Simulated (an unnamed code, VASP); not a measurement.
## Two plane-wave programs on BiTe

The input INCAR:

```
ALGO     = Normal         # electronic algorithm
EDIFF    = 1E-8           # SCF threshold, eV
ENCUT    = 520            # plane-wave cutoff, eV
GGA      = PS             # functional
ISIF     = 2              # what is computed and relaxed
ISMEAR   = -1             # smearing method
KPAR     = 4            
LASPH    = T              # aspherical terms in the spheres
LCHARG   = F              # write CHGCAR
LEFG     = T            
LREAL    = F              # projectors in reciprocal space
LWAVE    = F              # write WAVECAR
NBANDS   = 75             # bands
NELM     = 60             # most SCF steps
PREC     = Accurate       # precision mode
SIGMA    = 0.05           # smearing width, eV
```

The input KPOINTS:

```
k-points
0
Gamma
  11 11 2
```

POSCAR

```
BiTe
1.0
    4.4219981227      0.0000000000      0.0000000000
   -2.2109990613      3.8295627097      0.0000000000
    0.0000000000      0.0000000000     24.0500000000
Bi Te
6 6
Direct
    0.0000000000      0.0000000000      0.1247650301
    0.0000000000      0.0000000000      0.8752349699
    0.3333333333      0.6666666667      0.2916185139
    0.6666666667      0.3333333333      0.7083814861
    0.6666666667      0.3333333333      0.4649501255
    0.3333333333      0.6666666667      0.5350498745
    0.3333333333      0.6666666667      0.0535933258
    0.6666666667      0.3333333333      0.9464066742
    0.6666666667      0.3333333333      0.2087189294
    0.3333333333      0.6666666667      0.7912810706
    0.0000000000      0.0000000000      0.3636049667
    0.0000000000      0.0000000000      0.6363950333
```

Input for the unnamed code:

```yaml
crystal:
  lattice:
    - [4.4219981227, 0.0, 0.0]
    - [-2.2109990613, 3.8295627097, 0.0]
    - [0.0, 0.0, 24.05]
  atoms:
    - { symbol: Bi, position: [0.0, 0.0, 0.1247650301] }
    - { symbol: Bi, position: [0.0, 0.0, 0.8752349699] }
    - { symbol: Bi, position: [0.3333333333, 0.6666666667, 0.2916185139] }
    - { symbol: Bi, position: [0.6666666667, 0.3333333333, 0.7083814861] }
    - { symbol: Bi, position: [0.6666666667, 0.3333333333, 0.4649501255] }
    - { symbol: Bi, position: [0.3333333333, 0.6666666667, 0.5350498745] }
    - { symbol: Te, position: [0.3333333333, 0.6666666667, 0.0535933258] }
    - { symbol: Te, position: [0.6666666667, 0.3333333333, 0.9464066742] }
    - { symbol: Te, position: [0.6666666667, 0.3333333333, 0.2087189294] }
    - { symbol: Te, position: [0.3333333333, 0.6666666667, 0.7912810706] }
    - { symbol: Te, position: [0.0, 0.0, 0.3636049667] }
    - { symbol: Te, position: [0.0, 0.0, 0.6363950333] }
kpoints:
  mp_grid: { grid: [11, 11, 2] }
scf:
  occupations: { method: fermi_dirac, width: 0.05 }
hamiltonian:
  xc: pbesol
  pseudopotentials: { kind: paw }
output:
  forces: true
  stress: true
  populations: true
  efg: { quadrupole_moments_barn: { Bi: -0.516 }, contact_densities: true }
```

Alike in both runs: task electric field gradients; functional PBEsol; k mesh 11 × 11 × 2; occupations fermi-dirac, width 0.05 eV; no spin polarisation.

```csv
,VASP,unnamed code
version,VASP 6.6.1,unnamed code
potentials or method,"VASP PAW PBE potentials, release 64 (Bi_d, Te)","plane-wave PAW, scalar-relativistic"
plane-wave cutoff (eV),520,420
valence electrons in the cell,126,186
```

```tsv
	VASP	unnamed code	unnamed code less VASP
pressure (GPa)	-0.5	-0.5	0.00
traceless stress, the component that is largest in VASP (GPa)	-0.09	-0.08	+0.001
rms of the force components (eV/Å)	0.022	0.028	+0.0055
size of Vzz on the site where it differs most (V/Å²)	75.1	79.6	+4.42
```

VASP's potentials were made for PBE, not for PBEsol. Atom by atom the forces differ by 0.006 eV/Å (rms over components). VASP's potentials hold 126 valence electrons a cell and the unnamed code's 186, so a difference there can come from the potentials and not from the codes.

Spin-orbit coupling is off throughout.

Cost of the runs:

|  | unnamed code | VASP |
| --- | --- | --- |
| wall time | 34 s | not given |
| run on | 4 threads | 4 cores (one MPI rank each) |
| processor | Intel Xeon Platinum 8259CL (Skylake/Cascade Lake) | AMD EPYC 9R45 (Zen 5) |
| launch command | `dft run input.yaml --threads 4 --pin off --max-ram 8192MiB --backend cpu --events-out ev --progress --plain --runs-dir out` | `mpirun -np 4 vasp_std > vasp.out` |

Each run was timed once on a host shared with other jobs, which can slow it. A run may also have computed things that aren't shown. The unnamed code was a development build. These times show the scale of the cost.
